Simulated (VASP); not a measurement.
Write the native input for VASP 6.6.1 that does the following.

- Task: single point
- Functional: PBEsol
- Potentials or basis: VASP PAW PBE potentials, release 64 (Se)
- Cutoff: 500 eV
- k mesh: 20 × 20 × 20
- Occupations: gaussian, width 0.1 eV
- Spin: no spin polarisation
- Dipole correction: no
- Further INCAR settings: ALGO = Normal; EDIFF = 1e-06; NBANDS = 9

The structure of Se lies in POSCAR:

```
Se
1.0
   -1.3495437754      1.3495437754      1.3495437754
    1.3495437754     -1.3495437754      1.3495437754
    1.3495437754      1.3495437754     -1.3495437754
Se
1
Direct
    0.0000000000      0.0000000000      0.0000000000
```

This isn't the form of Se at room conditions, which is trigonal, of chains.

These files were run (other wordings do the same):

INCAR

```
SYSTEM = Se
  ALGO = Normal
  EDIFF = 1E-6
  ENCUT = 500
  GGA = PS
  GGA_COMPAT = .FALSE.
  ISIF = 2
  ISMEAR = 0
  LASPH = .TRUE.
  LCHARG = .FALSE.
  LREAL = .FALSE.
  LWAVE = .FALSE.
  NBANDS = 9
  NELM = 120
  PREC = Accurate
  SIGMA = 0.1
```

KPOINTS

```
k-points
0
G
  20 20 20
  0 0 0
```

Potentials or basis: VASP PAW PBE potentials, release 64 (Se).

Command:

```sh
$ cat potpaw_PBE.64/Se/POTCAR > POTCAR
$ mpirun -np 1 vasp_std > vasp.out
```

It gave:

The pressure is 255.1 GPa and the band gap on the k mesh is zero (bands 3 and 4 overlap by 18.68 eV).

Caveat: the cell stands under pressure; the PAW data sets were made with another functional, which shifts forces and pressure a little.

Wall time 14 s on 1 thread of Intel(R) Xeon(R) Processor (Emerald Rapids), with other jobs on the host, peak memory 0.13 GiB.
